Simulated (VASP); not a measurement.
A run of VASP 6.6.1:

The input INCAR:

```
SYSTEM = CdSe
PREC = Accurate
ENCUT = 500
EDIFF = 1E-6
ISMEAR = 0
SIGMA = 0.02
LREAL = .FALSE.
LASPH = .TRUE.
NELM = 120
ALGO = Normal
ISIF = 2
LWAVE = .FALSE.
LCHARG = .TRUE.
LELF = .TRUE.
LVHAR = .TRUE.
NBANDS = 26
GGA_COMPAT = .FALSE.
```

KPOINTS

```
regular mesh
0
G
  9 9 4
  0 0 0
```

File POSCAR:

```
CdSe
1.0
    4.2277137541      0.0000000000      0.0000000000
   -2.1138568770      3.6613075110      0.0000000000
    0.0000000000      0.0000000000      7.0452034395
Cd Se
2 2
Direct
    0.3333333333      0.6666666667      0.0024078450
    0.6666666667      0.3333333333      0.5024078450
    0.3333333333      0.6666666667      0.3735921550
    0.6666666667      0.3333333333      0.8735921550
```

Potentials or basis: VASP PAW LDA potentials, release 64 (Cd, Se).

Command:

```sh
$ cat potpaw_LDA.64/Cd/POTCAR potpaw_LDA.64/Se/POTCAR > POTCAR
$ mpirun -np 1 vasp_std > vasp.out
```

Hardware: 1 thread of Intel Xeon 8259CL, with other jobs on the host.

**Question.** How long does it take, and how much memory?

**Answer.** Wall time 2 min on 1 thread of Intel Xeon 8259CL, on a shared host, peak memory 0.2 GiB. Counts: scf iterations 13, k points 36.
